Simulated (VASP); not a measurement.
Set up this calculation in VASP 6.6.1, as the native input.

| Quantity | Value |
| --- | --- |
| Task | single point |
| Functional | PBE |
| Potentials or basis | VASP PAW PBE potentials, release 64 (In_d, Ga_d, O) |
| Cutoff | 600 eV |
| k mesh | 5 × 5 × 5 |
| Occupations | gaussian, width 0.15 eV |
| Spin | no spin polarisation |
| Dipole correction | no |
| Further INCAR settings | ALGO = Normal; EDIFF = 1e-06; NBANDS = 23 |

The structure of InGaO lies in POSCAR:

```
InGaO
1.0
    1.5760691809      0.9099439658      6.5764546050
   -1.5760691809      0.9099439658      6.5764546050
    0.0000000000     -1.8198879317      6.5764546050
In Ga O
1 1 1
Direct
    0.7933457246      0.7933457246      0.7933457246
    0.2601428411      0.2601428411      0.2601428411
   -0.0334885658     -0.0334885658     -0.0334885658
```

The input as run:

INCAR

```
ALGO = Normal
EDIFF = 1E-6
ENCUT = 600
GGA = PE
GGA_COMPAT = False
ISIF = 2
ISMEAR = 0
LASPH = True
LCHARG = False
LREAL = False
LWAVE = False
NBANDS = 23
NELM = 120
PREC = Accurate
SIGMA = 0.15
```

KPOINTS

```
k-points
0
Gamma
  5 5 5
```

Potentials or basis: VASP PAW PBE potentials, release 64 (In_d, Ga_d, O).

Launch:

```console
$ cat potpaw_PBE.64/In_d/POTCAR potpaw_PBE.64/Ga_d/POTCAR potpaw_PBE.64/O/POTCAR > POTCAR
$ mpirun -np 1 vasp_std > vasp.out
```

It gave:

* Pressure: 0.4 GPa
* Largest force: 0.071 eV/Å
* Band gap on the k mesh: 0.27 eV (least direct gap 0.62 eV)

Caveat: the k points lie up to 0.46 Å⁻¹ apart; spin-orbit coupling is left out, which moves the levels of the heavy elements.

Wall time 2.2 min on 1 thread of Intel Xeon 8481C, with other jobs on the host, peak memory 0.42 GiB.
